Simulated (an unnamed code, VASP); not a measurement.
HCl: VASP beside the unnamed code

```xyz
12
Lattice="6.7387 0.0000 0.0000 0.0000 6.7387 0.0000 0.0000 0.0000 6.7387" Properties=species:S:1:pos:R:3 pbc="T T T"
Cl    0.1044    5.5206    0.7415
Cl    5.6000    1.3219    3.5169
Cl    3.6463    3.6803    1.6139
Cl    1.1792    2.7023    5.7335
Cl    1.7808    6.1013    3.7162
Cl    3.7025    7.0340   -0.2334
H     0.5395    4.4738    0.0992
H     6.6165    0.5164    3.6425
H     4.7279    4.3526    1.4084
H     0.1245    2.4473    4.9950
H     2.4280    6.5767    4.7417
H     2.7795    6.6804    0.5919
```

Alike in both runs: functional r2SCAN; k mesh 1 × 1 × 1; occupations fermi-dirac, width 0.02 eV; no spin polarisation.

The unnamed code relaxed the structure, and its values are those at the end. VASP's run is a single point on that final structure, the one shown.

```csv
,VASP,unnamed code
version,VASP 6.6.1,unnamed code
potentials or method,"VASP PAW PBE potentials, release 64 (Cl, H)","scalar-relativistic, plane waves, PAW"
plane-wave cutoff (eV),520,500
valence electrons in the cell,48,48
```

```csv
,VASP,unnamed code,unnamed code less VASP
rms of the force components (eV/Å),0.102,0.073,-0.0285
```

VASP's potentials were made for PBE, not for r2SCAN.

Cost of the runs:

- unnamed code: 158 s of wall time on 1 thread of an Arm Neoverse V1, started by `dft run input.yaml --threads 1 --pin off --max-ram 3072MiB --backend cpu --events-out ev --progress --plain --runs-dir out`.

Each time is that of a single run on a shared host, so it is rough. The unnamed code's time covers its whole relaxation, of 14 steps. The unnamed code was a development build. These times show the scale of the cost.
